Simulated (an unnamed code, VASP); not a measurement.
# CaScBO4: VASP beside the unnamed code

```xyz
28
Lattice="10.2830 0.0000 0.0000 0.0000 3.3636 0.0000 0.0000 0.0000 9.4320" Properties=species:S:1:pos:R:3 pbc="T T T"
Ca    6.0566    2.5227    7.9499
Ca    9.3679    0.8409    3.2339
Ca    0.9151    2.5227    6.1981
Ca    4.2264    0.8409    1.4821
Sc    4.0251    0.8409    5.4020
Sc    1.1164    2.5227    0.6860
Sc    9.1666    0.8409    8.7460
Sc    6.2579    2.5227    4.0300
B     3.1279    0.8409    8.1557
B     2.0136    2.5227    3.4397
B     8.2694    0.8409    5.9923
B     7.1551    2.5227    1.2763
O     5.1669    2.5227    5.8091
O    10.2576    0.8409    1.0931
O     0.0254    2.5227    8.3389
O     5.1161    0.8409    3.6229
O     2.4956    0.8409    6.9213
O     2.6459    2.5227    2.2053
O     7.6371    0.8409    7.2267
O     7.7874    2.5227    2.5107
O     2.7504    2.5227    4.6189
O     2.3911    0.8409    9.3349
O     7.8919    2.5227    0.0971
O     7.5326    0.8409    4.8131
O     4.5013    0.8409    8.2527
O     0.6402    2.5227    3.5367
O     9.6428    0.8409    5.8953
O     5.7817    2.5227    1.1793
```

Alike in both runs: task electric field gradients; functional PBE; k mesh 2 × 6 × 3; occupations fermi-dirac, width 0.02 eV; no spin polarisation.

```csv
,VASP,unnamed code
version,VASP 6.6.1,unnamed code
potentials or method,"VASP PAW PBE potentials, release 64 (Ca_sv, Sc_sv, B, O)","plane-wave PAW, scalar-relativistic"
plane-wave cutoff (eV),520,420
valence electrons in the cell,192,192
```

|  | VASP | unnamed code | unnamed code less VASP |
| --- | --- | --- | --- |
| gap on the k mesh at the Fermi level (eV) | 4.27 | 4.28 | +0.018 |
| pressure (GPa) | 2.6 | 1.9 | -0.74 |
| traceless stress, the component that is largest in VASP (GPa) | -0.34 | -0.14 | +0.198 |
| rms of the force components (eV/Å) | 0.023 | 0.003 | -0.0208 |
| size of Vzz on the site where it differs most (V/Å²) | 32.9 | 26.0 | -6.87 |

Atom by atom the forces differ by 0.024 eV/Å (rms over components). With one functional, cell and mesh, what is left measures potentials, basis and numerics.

How long it took:

- unnamed code: 169 s of wall time on 2 threads of an Intel Xeon at 2.5 GHz (Skylake/Cascade Lake), started by `dft run input.yaml --threads 2 --pin off --max-ram 5120MiB --backend cpu --events-out ev --progress --plain --runs-dir out`.

Each time is that of a single run on a host shared with other jobs, which can slow it. A run may also have computed things that aren't shown. The unnamed code was a development build. These times show the scale of the cost.
